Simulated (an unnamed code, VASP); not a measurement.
**One calculation of CdS, two programs**

```
Cd S
1.0
     0.00000    2.73841    3.28610
     2.73841    0.00000    3.28610
     2.73841    2.73841    0.00000
Cd S
1 1
Direct
  0.00000 0.00000 0.00000
  0.75000 0.75000 0.75000
```

Alike in both runs: task single point; functional r2SCAN; k mesh 10 × 10 × 10; occupations gaussian, width 0.05 eV; no spin polarisation.

```csv
,VASP,unnamed code
version,VASP 6.6.1,unnamed code
potentials or method,"VASP PAW PBE potentials, release 64 (Cd, S)","scalar-relativistic, plane waves, PAW"
plane-wave cutoff (eV),520,500
valence electrons in the cell,18,26
```

The unnamed code gave:

* gap on the k mesh at the Fermi level (eV): 1.27
* least direct gap on the mesh (eV): 1.27
* pressure (GPa): 0.9
* traceless stress, the component that is largest in VASP (GPa): -3.39

Problem. Which values does VASP return?

Solution. gap on the k mesh at the Fermi level (eV): 1.27; least direct gap on the mesh (eV): 1.27; pressure (GPa): 1.2; traceless stress, the component that is largest in VASP (GPa): -3.34.

VASP's potentials were made for PBE, not for r2SCAN. VASP's potentials hold 18 valence electrons a cell and the unnamed code's 26, so a difference there can come from the potentials and not from the codes.

How long it took:

|  | VASP | unnamed code |
| --- | --- | --- |
| wall time | not given | 18 s |
| run on | 1 core | 1 thread |
| processor | Intel Xeon 8259CL | Arm Neoverse V1 |
| launch command | `mpirun -np 1 vasp_std > vasp.out` | `dft run input.yaml --threads 1 --pin off --max-ram 2560MiB --backend cpu --events-out ev --progress --plain --runs-dir out` |

Each run was timed once on a host shared with other jobs, which can slow it. A run may also have computed things that aren't shown. The unnamed code was a development build. These times show the scale of the cost.
